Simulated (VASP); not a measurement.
Wanted: the native input for a VASP 6.6.1 run.

- Task: single point
- Functional: PBE
- Potentials or basis: VASP PAW PBE potentials, release 64 (Bi_d, Te)
- Cutoff: 520 eV
- k mesh: 6 × 6 × 8
- Occupations: gaussian, width 0.1 eV
- Spin: no spin polarisation
- Dipole correction: no
- Further INCAR settings: ALGO = Fast; EDIFF = 1e-06; NBANDS = 32

The structure of Bi2Te3 lies in POSCAR:

```
Bi2Te3
1.0
    7.0602726822      0.0000000000      0.0000000000
   -3.5301363411      6.1143755004      0.0000000000
    0.0000000000      0.0000000000      4.4248702149
Bi Te
2 3
Direct
    0.3333333333      0.6666666667      0.0000000000
    0.6666666667      0.3333333333      0.5000000000
    0.1521639223      0.8478360777      0.5000000000
    0.1521639223      0.3043278446      0.5000000000
    0.6956721554      0.8478360777      0.5000000000
```

The cell was generated, and may not be a known phase.

One way to write it, as run:

INCAR

```
SYSTEM = Bi2Te3
  PREC = Accurate
  ENCUT = 520
  EDIFF = 1E-6
  ISMEAR = 0
  SIGMA = 0.1
  LREAL = .False.
  LASPH = .True.
  NELM = 80
  ALGO = Fast
  ISIF = 2
  LWAVE = .False.
  LCHARG = .False.
  GGA = PE
  NBANDS = 32
```

KPOINTS

```
regular mesh
0
Gamma
  6 6 8
  0 0 0
```

Potentials or basis: VASP PAW PBE potentials, release 64 (Bi_d, Te).

Launch:

```console
$ cat potpaw_PBE.64/Bi_d/POTCAR potpaw_PBE.64/Te/POTCAR > POTCAR
$ mpirun -np 1 vasp_std > vasp.out
```

Results of the run:

```
Pressure               : -0.1 GPa
Largest force          : 0.012 eV/Å
Band gap on the k mesh : zero (bands 24 and 25 overlap by 0.95 eV)
```

Caveat: spin-orbit coupling is left out, which moves the levels of the heavy elements.

Wall time 2.9 min on 1 thread of Oxide Virtual Turin-like Processor, on a shared host, peak memory 0.38 GiB.
